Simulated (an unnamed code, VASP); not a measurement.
**Sn in VASP and in the unnamed code**

File INCAR:

```
PREC     = Accurate       # precision mode
ENCUT    = 520            # plane-wave cutoff, eV
EDIFF    = 1E-6           # SCF threshold, eV
ISMEAR   = -1             # smearing method
SIGMA    = 0.03           # smearing width, eV
LREAL    = F              # projectors in reciprocal space
LASPH    = T              # aspherical terms in the spheres
NELM     = 60             # most SCF steps
ALGO     = Normal         # electronic algorithm
ISIF     = 2              # what is computed and relaxed
LWAVE    = F              # write WAVECAR
LCHARG   = F              # write CHGCAR
GGA      = PS             # functional
NBANDS   = 13             # bands
```

KPOINTS

```
Automatic mesh
0
Gamma
  16 16 16
```

File POSCAR:

```
Sn
1.0
   -1.7492592239      1.7989121400      2.3691131866
    1.7492592239     -1.7989121400      2.3691131866
    1.7492592239      1.7989121400     -2.3691131866
Sn
1
Direct
    0.0000000000      0.0000000000      0.0000000000
```

Input for the unnamed code:

```yaml
crystal:
  lattice:
    - [-1.7492592239, 1.79891214, 2.3691131866]
    - [1.7492592239, -1.79891214, 2.3691131866]
    - [1.7492592239, 1.79891214, -2.3691131866]
  atoms:
    - { symbol: Sn, position: [0.0, 0.0, 0.0] }
kpoints:
  mp_grid: { grid: [16, 16, 16] }
scf:
  occupations: { method: fermi_dirac, width: 0.03 }
hamiltonian:
  xc: pbesol
  pseudopotentials: { kind: all_electron, lapw: { basis_error: 0.001 } }
output:
  forces: true
  stress: true
  eigenvalues: true
```

Change from the starting cell: volume scaled by 1.04.

Alike in both runs: task single point; functional PBEsol; k mesh 16 × 16 × 16; occupations fermi-dirac, width 0.03 eV; no spin polarisation.

|  | VASP | unnamed code |
| --- | --- | --- |
| version | VASP 6.6.1 | unnamed code |
| potentials or method | VASP PAW PBE potentials, release 64 (Sn_d), cutoff 520 eV | all-electron LAPW, scalar-relativistic |

|  | VASP | unnamed code | unnamed code less VASP |
| --- | --- | --- | --- |
| pressure (GPa) | -4.9 | -4.9 | +0.04 |
| traceless stress, the component that is largest in VASP (GPa) | 0.31 | 0.31 | -0.001 |

VASP's potentials were made for PBE, not for PBEsol. The unnamed code ran all-electron here, and VASP with PAW potentials.
